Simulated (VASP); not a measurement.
# Cu10CO in VASP: single point with PBE+D3(BJ)

Aim: the single point of Cu10CO with PBE+D3(BJ).

Program: VASP 6.6.1. These are calculated values, not measurements. Logs are shortened: lines on timing, memory, paths and dates and some standing lists are left out, and cuts for length are marked.

**1. The cell of the first run**

The cell holds a slab with vacuum, 12 atoms: a = 5.038 Å, b = 3.562 Å, c = 23.770 Å, α = 90.00°, β = 90.00°, γ = 90.00°.

**2. Single point, PBE+D3(BJ)**

Input file INCAR:

```
SYSTEM = Cu10CO
PREC     = Accurate       ! precision mode
ENCUT    = 520            ! plane-wave cutoff, eV
EDIFF    = 1E-6           ! SCF threshold, eV
ISMEAR   = 0              ! smearing method
SIGMA    = 0.1            ! smearing width, eV
LREAL    = .False.        ! projectors in reciprocal space
LASPH    = .True.         ! aspherical terms in the spheres
NELM     = 120            ! most SCF steps
ALGO     = Normal         ! electronic algorithm
ISIF     = 2              ! what is computed and relaxed
LWAVE    = .False.        ! write WAVECAR
LCHARG   = .True.         ! write CHGCAR
LDIPOL   = .True.       
IDIPOL   = 3            
DIPOL    = 0.5 0.5 0.317
GGA      = PE             ! functional
IVDW     = 12             ! dispersion correction
LELF     = .True.         ! ELF
LVHAR    = .True.       
LVACPOTAV= .True.       
NBANDS   = 72             ! bands
GGA_COMPAT= .False.      
NELMDL   = -8
```

Input file KPOINTS:

```
regular mesh
0
Gamma
  5 8 1
  0 0 0
```

Input file POSCAR:

```
Cu10CO
1.0
    5.0378287988      0.0000000000      0.0000000000
    0.0000000000      3.5622829061      0.0000000000
    0.0000000000      0.0000000000     23.7695828997
Cu O C
10 1 1
Direct
    0.2500000000      0.5000000000      0.1682822966
    0.7500000000      0.5000000000      0.1682822966
    0.0000000000      0.0000000000      0.2212683841
    0.5000000000      0.0000000000      0.2212683841
    0.2500000000      0.5000000000      0.2745893242
    0.7500000000      0.5000000000      0.2745893242
    0.0000000000      0.0000000000      0.3296597603
    0.5000000000      0.0000000000      0.3296597603
    0.2500000000      0.5000000000      0.3794590312
    0.7500000000      0.5000000000      0.3794590312
    0.3333333333      0.8750000000      0.5056707537
    0.3333333333      0.8750000000      0.5540519140
```

Potentials or basis: VASP PAW PBE potentials, release 64 (Cu, O, C).

Run with:

```sh
$ cat potpaw_PBE.64/Cu/POTCAR potpaw_PBE.64/O/POTCAR potpaw_PBE.64/C/POTCAR > POTCAR
$ mpirun -np 1 vasp_std > vasp.out
```

OUTCAR:

```text
SYSTEM = Cu10CO
   PREC = Accurate
   ENCUT = 520
   EDIFF = 1E-6
   ISMEAR = 0
   LREAL = .False.
   LASPH = .True.
   NELM = 120
   ISIF = 2
   GGA = PE
   IVDW = 12
   NELMDL = -8
 IVDW          = 12

 ion  position               nearest neighbor table
   1  0.250  0.500  0.168-   3 2.52   4 2.52   3 2.52   4 2.52   2 2.52   2 2.52   5 2.53
   2  0.750  0.500  0.168-   3 2.52   4 2.52   3 2.52   4 2.52   1 2.52   1 2.52   6 2.53
   3  0.000  0.000  0.221-   1 2.52   2 2.52   1 2.52   2 2.52   4 2.52   4 2.52   6 2.52   5 2.52
                             6 2.52   5 2.52   7 2.58
   4  0.500  0.000  0.221-   1 2.52   2 2.52   1 2.52   2 2.52   3 2.52   3 2.52   6 2.52   5 2.52
                             6 2.52   5 2.52   8 2.58
   5  0.250  0.500  0.275-   9 2.49   6 2.52   6 2.52   4 2.52   3 2.52   4 2.52   3 2.52   1 2.53
                             7 2.54   7 2.54   8 2.54   8 2.54
   6  0.750  0.500  0.275-  10 2.49   5 2.52   5 2.52   4 2.52   3 2.52   4 2.52   3 2.52   2 2.53
                             7 2.54   7 2.54   8 2.54   8 2.54
   7  0.000  0.000  0.330-   9 2.48  10 2.48   9 2.48  10 2.48   8 2.52   8 2.52   6 2.54   6 2.54
                             5 2.54   5 2.54   3 2.58
   8  0.500  0.000  0.330-   9 2.48  10 2.48   9 2.48  10 2.48   7 2.52   7 2.52   6 2.54   6 2.54
                             5 2.54   5 2.54   4 2.58
   9  0.250  0.500  0.379-   7 2.48   8 2.48   7 2.48   8 2.48   5 2.49  10 2.52  10 2.52
  10  0.750  0.500  0.379-   7 2.48   8 2.48   7 2.48   8 2.48   6 2.49   9 2.52   9 2.52
  11  0.333  0.875  0.506-  12 1.15
  12  0.333  0.875  0.554-  11 1.15

  LATTYP: Found a simple orthorhombic cell.
 ALAT       =     3.5622829061
 B/A-ratio  =     1.4142135624
 C/A-ratio  =     6.6725702383

  Lattice vectors:

 A1 = (   0.0000000000,  -3.5622829061,   0.0000000000)
 A2 = (   5.0378287988,   0.0000000000,   0.0000000000)
 A3 = (   0.0000000000,   0.0000000000,  23.7695828997)

Analysis of symmetry for initial positions (statically):
=====================================================================
 Subroutine PRICEL returns:
 Original cell was already a primitive cell.

 Routine SETGRP: Setting up the symmetry group for a
 simple orthorhombic supercell.

 Subroutine GETGRP returns: Found  1 space group operations
 (whereof  1 operations were pure point group operations)
 out of a pool of  8 trial point group operations.

The static configuration has the point symmetry C_1 .

Analysis of symmetry for dynamics (positions and initial velocities):
=====================================================================
 Subroutine PRICEL returns:
 Original cell was already a primitive cell.

 Routine SETGRP: Setting up the symmetry group for a
 simple orthorhombic supercell.

 Subroutine GETGRP returns: Found  1 space group operations
 (whereof  1 operations were pure point group operations)
 out of a pool of  8 trial point group operations.

The dynamic configuration has the point symmetry C_1 .

 Subroutine INISYM returns: Found  1 space group operations
 (whereof  1 operations are pure point group operations),
 and found     1 'primitive' translations

----------------------------------------------------------------------------------------

                                     Primitive cell

  volume of cell :     426.5730

  direct lattice vectors                    reciprocal lattice vectors
     5.037828799  0.000000000  0.000000000     0.198498210  0.000000000  0.000000000
     0.000000000  3.562282906  0.000000000     0.000000000  0.280718861  0.000000000
     0.000000000  0.000000000 23.769582900     0.000000000  0.000000000  0.042070574

  length of vectors
     5.037828799  3.562282906 23.769582900     0.198498210  0.280718861  0.042070574

  position of ions in fractional coordinates (direct lattice)
     0.250000000  0.500000000  0.168282297
     0.750000000  0.500000000  0.168282297
     0.000000000  0.000000000  0.221268384
     0.500000000  0.000000000  0.221268384
     0.250000000  0.500000000  0.274589324
     0.750000000  0.500000000  0.274589324
     0.000000000  0.000000000  0.329659760
     0.500000000  0.000000000  0.329659760
     0.250000000  0.500000000  0.379459031
     0.750000000  0.500000000  0.379459031
     0.333333333  0.875000000  0.505670754
     0.333333333  0.875000000  0.554051914

  ion indices of the primitive-cell ions
   primitive index   ion index
                 1           1
                 2           2
                 3           3
                 4           4
                 5           5
                 6           6
                 7           7
                 8           8
                 9           9
                10          10
                11          11
                12          12

----------------------------------------------------------------------------------------

 KPOINTS: regular mesh

Automatic generation of k-mesh.
 Grid dimensions read from file:
 generate k-points for:    5    8    1

 Generating k-lattice:

  Cartesian coordinates                     Fractional coordinates (reciprocal lattice)
     0.039699642  0.000000000  0.000000000     0.200000000  0.000000000  0.000000000
     0.000000000  0.035089858  0.000000000     0.000000000  0.125000000  0.000000000
     0.000000000  0.000000000  0.042070574     0.000000000  0.000000000  1.000000000

  Length of vectors
     0.039699642  0.035089858  0.042070574

  Shift w.r.t. Gamma in fractional coordinates (k-lattice)
     0.000000000  0.000000000  0.000000000

 Subroutine IBZKPT returns following result:
 ===========================================

 Found     21 irreducible k-points:

 Following reciprocal coordinates:
            Coordinates               Weight
  0.000000  0.000000  0.000000      1.000000
  0.200000  0.000000  0.000000      2.000000
  0.400000  0.000000  0.000000      2.000000
  0.000000  0.125000  0.000000      2.000000
  0.200000  0.125000  0.000000      2.000000
 -0.200000  0.125000  0.000000      2.000000
[... 13 lines left out ...]
  0.200000  0.500000  0.000000      2.000000
  0.400000  0.500000  0.000000      2.000000
   k-points           NKPTS =     21   k-points in BZ     NKDIM =     21   number of bands    NBANDS=     72
   number of dos      NEDOS =    301   number of ions     NIONS =     12
   total plane-waves  NPLWV = 201600
   dimension x,y,z NGX =    40 NGY =   28 NGZ =  180
   dimension x,y,z NGXF=    80 NGYF=   56 NGZF=  360
   ions per type =              10   1   1
   NGX,Y,Z   is equivalent  to a cutoff of  13.20, 13.07, 12.59 a.u.
   NGXF,Y,Z  is equivalent  to a cutoff of  26.40, 26.13, 25.18 a.u.
 SYSTEM =  Cu10CO
   PREC   = accura    normal or accurate (medium, high low for compatibility)
   ISTART =      0    job   : 0-new  1-cont  2-samecut
   ICHARG =      2    charge: 1-file 2-atom 10-const
   ISPIN  =      1    spin polarized calculation?
   LNONCOLLINEAR =      F non collinear calculations
   LSORBIT =      F    spin-orbit coupling
   LASPH  =      T    aspherical Exc in radial PAW
   ENCUT  =  520.0 eV  38.22 Ry    6.18 a.u.   9.37  6.62 44.20*2*pi/ulx,y,z
   NELM   =    120;   NELMIN=  2; NELMDL= -8     # of ELM steps
   EDIFF  = 0.1E-05   stopping-criterion for ELM
   LREAL  =      F    real-space projection
[... 7 lines left out ...]
   TEBEG  =    0.0;   TEEND  =   0.0 temperature during run
   PSTRESS=    0.0 pullay stress
   NELECT =     120.0000    total number of electrons
   NUPDOWN=      -1.0000    fix difference up-down
   EMIN   =  10.00;   EMAX   =-10.00  energy-range for DOS
   EFERMI =   0.00;   METHOD = LEGACY
   ISMEAR =     0;   SIGMA  =   0.10  broadening in eV -4-tet -1-fermi 0-gaus
   EFERMI_NEDOS =   21; number of points for ismear=-14 and -15
   IALGO  =     38    algorithm
   IMIX   =      4    mixing-type and parameters
     AMIX     =   0.40;   BMIX     =  1.00
     AMIX_MAG =   1.60;   BMIX_MAG =  1.00
  volume/ion in A,a.u.               =      35.55       239.89
  Fermi-wavevector in a.u.,A,eV,Ry     =   1.072681  2.027074 15.655484  1.150646
  Thomas-Fermi vector in A             =   2.208459
   LORBIT       =      0    0 simple, 1 ext, 2 COOP (PROOUT), +10 PAW based schemes
   GGA     = PE    functional components
   LHFCALC =     F    Hartree Fock is set to
   AEXX    =    0.0000 exact exchange contribution
   IVDW    =    12    specifies the selected vdW correction
   LEPSILON=     F    determine dielectric tensor
   LRPA    =     F    only Hartree local field effects (RPA)
 non-spin polarized calculation
 Gauss-broadening in eV      SIGMA  =   0.10
  energy-cutoff  :      520.00
  volume of cell :      426.57
 maximum number of plane-waves:     11545
 NGX is ok and might be reduce to    40

 dipolmoment           0.000000      0.000000     -0.000633 electrons x Angstroem

 number of electron     119.9999908 magnetization

 dipolmoment           0.000000      0.000000      0.014346 electrons x Angstroem

 Free energy of the ion-electron system (eV)
  ---------------------------------------------------
  ext. energy  EPLUGINS =         0.00000000
  ---------------------------------------------------
  free energy    TOTEN  =       -48.48019321 eV

  energy without entropy =      -48.46097693  energy(sigma->0) =      -48.47058507

 E-fermi :  -0.5921     XC(G=0):  -5.0465

 val. band max:       -0.6108351772   @ k =   0.0000   0.1250   0.0000
 cond. band min:      -0.5538940111   @ k =   0.4000   0.5000   0.0000
 fundamental gap:      0.0569411661
 Fermi energy:        -0.5921306779

 k-point     1 :       0.0000    0.0000    0.0000
  band No.  band energies     occupation
      1     -25.7553      2.00000
      2     -10.7102      2.00000
      3      -9.4412      2.00000
      4      -8.2839      2.00000
      5      -8.0112      2.00000
      6      -7.4121      2.00000
[... 64 lines left out ...]
     71       4.1628      0.00000
     72       4.4794      0.00000
[... 1498 lines left out ...]
     71       4.0190      0.00000
     72       5.4548      0.00000

------------------------ aborting loop because EDIFF is reached ----------------------------------------

 Edisp (eV)   -4.09894

 E8    (eV) :    -1.8163

  FORCE on cell =-STRESS in cart. coord.  units (eV):
  Direction    XX          YY          ZZ          XY          YZ          ZX
  --------------------------------------------------------------------------------------
  -------------------------------------------------------------------------------------
  Total      -3.22350    -3.78003    -0.77284    -0.00155    -0.00902    -0.00406
  in kB     -12.10725   -14.19751    -2.90272    -0.00580    -0.03387    -0.01525
  external pressure =       -9.74 kB  Pullay stress =        0.00 kB

 VOLUME and BASIS-vectors are now :
 -----------------------------------------------------------------------------
  energy-cutoff  :      520.00
  volume of cell :      426.57
      direct lattice vectors                 reciprocal lattice vectors
     5.037828799  0.000000000  0.000000000     0.198498210  0.000000000  0.000000000
     0.000000000  3.562282906  0.000000000     0.000000000  0.280718861  0.000000000
     0.000000000  0.000000000 23.769582900     0.000000000  0.000000000  0.042070574

 POSITION                                       TOTAL-FORCE (eV/Angst)
 -----------------------------------------------------------------------------------
      1.25946      1.78114      4.00000        -0.000682      0.000359      0.199834
      3.77837      1.78114      4.00000         0.000703     -0.000212      0.196884
      0.00000      0.00000      5.25946        -0.002313     -0.000043     -0.300605
      2.51891      0.00000      5.25946         0.002224     -0.000102     -0.303955
      1.25946      1.78114      6.52687         0.001568      0.000237      0.005297
      3.77837      1.78114      6.52687        -0.001493      0.001843     -0.005172
      0.00000      0.00000      7.83588        -0.002805      0.002664      0.054318
      2.51891      0.00000      7.83588         0.003369      0.004103      0.045221
      1.25946      1.78114      9.01958        -0.007726     -0.005879      0.051182
      3.77837      1.78114      9.01958         0.008324     -0.004234      0.056317
      1.67928      3.11700     12.01958        -0.001434      0.000610      0.691921
      1.67928      3.11700     13.16958         0.000266      0.000654     -0.691242
 -----------------------------------------------------------------------------------
    total drift:                                0.000043      0.000054      0.007715

  FREE ENERGIE OF THE ION-ELECTRON SYSTEM (eV)
  ---------------------------------------------------
  free  energy   TOTEN  =       -52.5791290450 eV

  energy  without entropy=      -52.5599127639  energy(sigma->0) =      -52.56952090

 vacuum level on the upper side and lower side of the slab         3.886         3.742
```

Wall time 62 min (1 thread of Intel Xeon 8259CL, shared host); peak memory 0.78 GiB.

What came out:

| Quantity | Value |
| --- | --- |
| Free energy | -52.5791 eV |
| Largest force | 0.692 eV/Å |
| Band gap on the k mesh | zero (bands 60 and 61 overlap by 0.32 eV) |
| Dispersion energy per atom | -0.342 eV |

Forces in eV/Å, atoms in the order of the input:
```
Cu  -0.001  0.000  0.200
Cu   0.001  0.000  0.197
Cu  -0.002  0.000 -0.301
Cu   0.002  0.000 -0.304
Cu   0.002  0.000  0.005
Cu  -0.001  0.002 -0.005
Cu  -0.003  0.003  0.054
Cu   0.003  0.004  0.045
Cu  -0.008 -0.006  0.051
Cu   0.008 -0.004  0.056
O   -0.001  0.001  0.692
C    0.000  0.001 -0.691
```

Levels at points of the mesh, in eV from the Fermi level:
```csv
k point,band 56,band 57,band 58,band 59,band 60,band 61,band 62,band 63,band 64,band 65
"(0.00, 0.00, 0.00)",-1.46,-1.44,-1.27,-0.05,0.05,0.52,0.73,0.91,1.74,1.92
"(0.00, 0.50, 0.00)",-1.52,-1.46,-1.39,-1.17,-0.31,0.21,0.44,0.91,1.25,1.92
```

With open d or f shells a metallic result of PBE can be an artefact of self-interaction; +U or a hybrid may open a gap.

The gap in the log of VASP goes by the Fermi energy; the results here count the filled bands.